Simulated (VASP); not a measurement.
The system is Ni2C.

```
Ni C
1.0
     4.46808    0.00000    0.00000
     0.00000    4.46808    0.00000
     0.00000    0.00000    2.87789
Ni C
4 2
Direct
  0.30600 0.30600 0.00000
  0.19400 0.80600 0.50000
  0.69400 0.69400 0.00000
  0.80600 0.19400 0.50000
  0.00000 0.00000 0.00000
  0.50000 0.50000 0.50000
```

```yaml
Program: VASP 6.6.1
Task: relaxation of cell and atoms
Functional: PBE
Potentials_or_basis: VASP PAW PBE potentials, release 64 (Ni, C)
Cutoff: 600 eV
k_mesh: 8 × 8 × 14
Occupations: gaussian, width 0.1 eV
Spin: no spin polarisation
```

At the start: pressure 4.1 GPa; volume 9.58 Å³/atom.

Question: Where does the relaxation end?

Answer: Over 8 steps the energy falls by 3.4 meV/atom and the volume is 9.71 Å³/atom (+1.4 %); space group P4_2/mnm (No. 136, to 0.1 Å) before and after.

The path:
```csv
step,energy change (eV),largest force (eV/Å),pressure (GPa),volume (Å³)
1,0.0000,0.2604,4.14,57.45
2,-0.0014,0.0673,-4.72,59.53
3,-0.0178,0.0812,-0.53,58.49
4,-0.0201,0.0252,-0.10,58.34
5,-0.0204,0.0006,0.06,58.27
6,-0.0204,0.0073,0.05,58.25
7,-0.0204,0.0098,0.07,58.24
8,-0.0204,0.0079,0.02,58.27
```

Final structure:
```
CELL_PARAMETERS angstrom
4.47182 0.00000 0.00000
0.00000 4.47182 0.00000
0.00000 0.00000 2.91407
ATOMIC_POSITIONS crystal
Ni 0.30401 0.30401 0.00000
Ni 0.19599 0.80401 0.50000
Ni 0.69599 0.69599 0.00000
Ni 0.80401 0.19599 0.50000
C 0.00000 0.00000 0.00000
C 0.50000 0.50000 0.50000
```

Run time: the PBE cell relaxation behind this (6 atoms in its input) needed 24 min (wall time) on one MPI rank of virtual AMD Turin. Launch command: `mpirun -np 1 vasp_std > vasp.out`. The host was shared with other jobs, which can slow a run.
